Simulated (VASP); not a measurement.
CdTe: single point with PBE

Crystal: CdTe.

```
Cd Te
1.0
     0.00000    3.30917    3.30917
     3.30917    0.00000    3.30917
     3.30917    3.30917    0.00000
Cd Te
1 1
Direct
  0.00000 0.00000 0.00000
  0.75000 0.75000 0.75000
```

```json
{
  "Program": "VASP 6.6.1",
  "Task": "single point",
  "Functional": "PBE",
  "Potentials or basis": "VASP PAW PBE potentials, release 64 (Cd, Te)",
  "Cutoff": "520 eV",
  "k mesh": "10 × 10 × 10",
  "Occupations": "gaussian, width 0.02 eV",
  "Spin": "non-collinear spin, zero start, spin-orbit coupling",
  "Starting moments": "[[0.0, 0.0, 0.0], [0.0, 0.0, 0.0]] μB",
  "Dipole correction": "no",
  "k mesh for the DOS": "15 × 15 × 15",
  "Occupations for the DOS": "tetrahedron",
  "Further INCAR settings": "ALGO = Normal; EDIFF = 1e-06"
}
```

| Item | Value |
| --- | --- |
| Net moment | 0.00 μB per cell |
| Valence electrons inside the program's atomic spheres | Cd 10.28; Te 3.40 |

Moments on the atoms (μB; x, y, z):
```
Cd  0.00 0.00 0.00
Te  0.00 0.00 0.00
```

Wall time 5.3 min on 1 thread of Intel(R) Xeon(R) 6975P-C (Granite Rapids), with other jobs on the host, peak memory 0.77 GiB.
